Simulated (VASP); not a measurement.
Wanted: the native input for a VASP 6.6.1 run.

| Item | Value |
| --- | --- |
| Task | single point |
| Functional | PBE |
| Potentials or basis | VASP PAW PBE potentials, release 64 (Au) |
| Cutoff | 500 eV |
| k mesh | 14 × 14 × 14 |
| Occupations | fermi-dirac, width 0.03 eV |
| Spin | no spin polarisation |
| Hubbard terms | Au d U = 4.0 eV |
| Dipole correction | no |
| Further INCAR settings | ALGO = Normal; EDIFF = 1e-06; NBANDS = 12 |

The structure of Au lies in POSCAR:

```
Au
1.0
    0.0000000000      2.0645970430      2.0645970430
    2.0645970430      0.0000000000      2.0645970430
    2.0645970430      2.0645970430      0.0000000000
Au
1
Direct
    0.0000000000      0.0000000000      0.0000000000
```

One way to write it, as run:

INCAR

```
PREC = Accurate ; ENCUT = 500
EDIFF = 1E-6 ; ISMEAR = -1
SIGMA = 0.03 ; LREAL = F
LASPH = T ; NELM = 200
ALGO = Normal ; ISIF = 2
LWAVE = F ; LCHARG = F
LMAXMIX = 4 ; LDAU = T
LDAUTYPE = 2 ; LDAUL = 2
LDAUU = 4 ; LDAUJ = 0
LDAUPRINT = 1 ; GGA = PE
NBANDS = 12 ; GGA_COMPAT = F
```

KPOINTS

```
Automatic mesh
0
Gamma
  14 14 14
```

Potentials or basis: VASP PAW PBE potentials, release 64 (Au).

Launch:

```bash
$ cat potpaw_PBE.64/Au/POTCAR > POTCAR
$ mpirun -np 1 vasp_std > vasp.out
```

Results of the run:

```yaml
Pressure: 1.4 GPa
Band_gap_on_the_k_mesh: zero (an odd number of electrons rules out a gap without spin polarisation)
```

Caveat: spin-orbit coupling is left out, which moves the levels of the heavy elements; U without spin polarisation on a metal has little footing; the U is typed as a test and isn't derived for this compound.

It took 10 s on 1 thread of Intel Xeon 8481C, with other jobs on the host, peak memory 0.15 GiB.
